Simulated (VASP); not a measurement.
Set up this calculation in VASP 6.6.1, as the native input.

```
Task                   : single point
Functional             : revPBE
Potentials or basis    : VASP PAW PBE potentials, release 64 (Ni)
Cutoff                 : 520 eV
k mesh                 : 17 × 17 × 16
Occupations            : fermi-dirac, width 0.1 eV
Spin                   : no spin polarisation
Dipole correction      : no
Further INCAR settings : ALGO = Normal; EDIFF = 1e-06; NBANDS = 17
```

The structure of Ni lies in POSCAR:

```
Ni
1.0
   -2.8847146624      2.8850326754      1.1920059480
    2.8850326754     -2.8847146624      1.1920059480
    1.5027572314      1.5027572314     -1.1914235067
Ni
2
Direct
    0.0000209121      0.9999790879      0.0000000000
    0.7499790879      0.2500209121      0.5000000000
```

This cell differs from its parent crystal: volume scaled by 0.92.

The input as run:

INCAR

```
SYSTEM = Ni
ALGO = Normal
EDIFF = 1E-6
ENCUT = 520
GGA = RE
ISIF = 2
ISMEAR = -1
LASPH = .TRUE.
LCHARG = .FALSE.
LREAL = .FALSE.
LWAVE = .FALSE.
NBANDS = 17
NELM = 60
PREC = Accurate
SIGMA = 0.1
```

KPOINTS

```
k-points
0
G
  17 17 16
  0 0 0
```

Potentials or basis: VASP PAW PBE potentials, release 64 (Ni).

Launch:

```console
$ cat potpaw_PBE.64/Ni/POTCAR > POTCAR
$ mpirun -np 1 vasp_std > vasp.out
```

Results of the run:

```json
{
  "Pressure": "18.4 GPa",
  "Band gap on the k mesh": "zero (band 10 reaches 10.31 eV, above the bottom of band 11 at 9.51 eV)"
}
```

Caveat: the PAW data sets were made with another functional, which shifts forces and pressure a little; the run has no spin polarisation.

Run time: 13 min on 1 thread of Oxide Virtual Turin-like Processor, with other jobs on the host, peak memory 0.41 GiB.
